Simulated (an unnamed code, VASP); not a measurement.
## Ba: VASP beside the unnamed code

The input INCAR:

```
SYSTEM = Ba
PREC = Accurate
ENCUT = 500
EDIFF = 1E-6
ISMEAR = 0
SIGMA = 0.15
LREAL = .FALSE.
LASPH = .TRUE.
NELM = 120
ALGO = Normal
ISIF = 2
LWAVE = .FALSE.
LCHARG = .FALSE.
GGA = PS
NBANDS = 11
GGA_COMPAT = .FALSE.
```

KPOINTS

```
Automatic mesh
0
G
  14 14 8
  0 0 0
```

Contents of POSCAR:

```
Ba
1.0
    1.7986000000     -3.3580000000      0.0000000000
    1.7986000000      3.3580000000      0.0000000000
    0.0000000000      0.0000000000      5.7000000000
Ba
1
Direct
    0.0000000000      0.0000000000      0.0000000000
```

Input for the unnamed code:

```yaml
crystal:
  lattice:
    - [1.7986, -3.358, 0.0]
    - [1.7986, 3.358, 0.0]
    - [0.0, 0.0, 5.7]
  atoms:
    - { symbol: Ba, position: [0.0, 0.0, 0.0] }
basis:
  ecutwfc: 420
kpoints:
  mp_grid: { grid: [14, 14, 8] }
hamiltonian:
  xc: pbesol
scf:
  occupations: { method: gaussian, width: 0.15 }
output:
  forces: true
  stress: true
  eigenvalues: true
```

Change from the starting cell: strain -0.080 along x and y, +0.000 along z, atoms carried along.

Alike in both runs: task single point; functional PBEsol; k mesh 14 × 14 × 8; occupations gaussian, width 0.15 eV; no spin polarisation.

|  | VASP | unnamed code |
| --- | --- | --- |
| version | VASP 6.6.1 | unnamed code |
| potentials or method | VASP PAW PBE potentials, release 64 (Ba_sv) | scalar-relativistic, plane waves, PAW |
| plane-wave cutoff (eV) | 500 | 420 |
| valence electrons in the cell | 10 | 10 |

|  | VASP | unnamed code | unnamed code less VASP |
| --- | --- | --- | --- |
| gap on the k mesh at the Fermi level (eV) | none | none | - |
| pressure (GPa) | 1.5 | 1.4 | -0.16 |
| traceless stress, the component that is largest in VASP (GPa) | -4.55 | -4.39 | +0.166 |

VASP's potentials were made for PBE, not for PBEsol. A gap of «none» marks a metal or a gap that the smearing closes.

Spin-orbit coupling is off throughout.

How long it took:

- unnamed code: 13 s of wall time on 1 thread of an Arm Neoverse V1, started by `dft run input.yaml --threads 1 --pin off --max-ram 2560MiB --backend cpu --events-out ev --progress --plain --runs-dir out`.

Each run was timed once on a shared host, so it is rough. A time includes anything else that the run computed. The unnamed code was a development build. These times show the scale of the cost.
